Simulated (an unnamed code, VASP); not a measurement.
# Two plane-wave programs on GaN

```xyz
4
Lattice="3.1354 0.0000 0.0000 -1.5677 2.7153 0.0000 0.0000 0.0000 5.2614" Properties=species:S:1:pos:R:3 pbc="T T T"
Ga    0.0000    1.8102    5.2567
Ga    1.5677    0.9051    2.6260
N     0.0000    1.8102    1.9777
N     1.5677    0.9051    4.6084
```

Change from the starting cell: strain -0.015 along x and y, +0.015 along z, atoms carried along.

Alike in both runs: task single point; functional r2SCAN; k mesh 12 × 12 × 6; occupations gaussian, width 0.05 eV; no spin polarisation.

|  | VASP | unnamed code |
| --- | --- | --- |
| version | VASP 6.6.1 | unnamed code |
| potentials or method | VASP PAW PBE potentials, release 64 (Ga_d, N) | scalar-relativistic, plane waves, PAW |
| plane-wave cutoff (eV) | 520 | 500 |
| valence electrons in the cell | 36 | 36 |

|  | VASP | unnamed code | unnamed code less VASP |
| --- | --- | --- | --- |
| gap on the k mesh at the Fermi level (eV) | 2.35 | 2.35 | +0.009 |
| least direct gap on the mesh (eV) | 2.35 | 2.35 | +0.009 |
| pressure (GPa) | 4.6 | 3.4 | -1.14 |
| traceless stress, the component that is largest in VASP (GPa) | -8.26 | -8.11 | +0.151 |
| rms of the force components (eV/Å) | 0.183 | 0.171 | -0.0126 |

VASP's potentials were made for PBE, not for r2SCAN. Atom by atom the forces differ by 0.013 eV/Å (rms over components). With one functional, cell and mesh, what is left measures potentials, basis and numerics.

How long it took:

- unnamed code: 7.4 s of wall time on 2 threads of a virtual AMD Turin (Zen 5), started by `dft run input.yaml --threads 2 --pin off --max-ram 5120MiB --backend cpu --events-out ev --progress --plain --runs-dir out`.

Each run was timed once on a host shared with other jobs, which can slow it. A time includes anything else that the run computed. The unnamed code was a development build.
